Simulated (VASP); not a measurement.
A run of VASP 6.6.1 is set up as follows.

Contents of INCAR:

```
ALGO = Normal ; EDIFF = 1E-6
ENCUT = 600 ; GGA = CA
GGA_COMPAT = False ; ISIF = 2
ISMEAR = 0 ; LASPH = True
LCHARG = False ; LREAL = False
LWAVE = False ; NBANDS = 35
NELM = 120 ; PREC = Accurate
SIGMA = 0.01
```

KPOINTS

```
k-points
0
Gamma
  4 4 3
```

POSCAR

```
CaSnF4
1.0
    4.0976611209      0.0000000000      0.0000000000
    0.0000000000      4.0976611209      0.0000000000
    0.0000000000      0.0000000000      5.5206462984
Ca Sn F
1 1 4
Direct
    0.0000000000      0.0000000000      0.5000000000
    0.5000000000      0.5000000000      0.0000000000
    0.5000000000      0.0000000000      0.2657000000
    0.5000000000      0.0000000000      0.7343000000
    0.0000000000      0.5000000000      0.7343000000
    0.0000000000      0.5000000000      0.2657000000
```

Potentials or basis: VASP PAW LDA potentials, release 64 (Ca_sv, Sn_d, F).

Command:

```console
$ cat potpaw_LDA.64/Ca_sv/POTCAR potpaw_LDA.64/Sn_d/POTCAR potpaw_LDA.64/F/POTCAR > POTCAR
$ mpirun -np 1 vasp_std > vasp.out
```

**Question.** Predict the largest force.

**Answer.** 0.127 eV/Å.

**Question.** Estimate the pressure.

**Answer.** -7.1 GPa.

Forces in eV/Å, atoms in the order of the input:
```
Ca   0.000  0.000  0.000
Sn   0.000  0.000  0.000
F    0.000  0.000 -0.127
F    0.000  0.000  0.127
F    0.000  0.000  0.127
F    0.000  0.000 -0.127
```

Caveat: the stress differs along the axes, from -9 to -4 GPa.

The LDA single point behind this (6 atoms in its input) took 29 s of wall time on one MPI rank of Intel Xeon 8481C. The host was shared, so the time is rough.
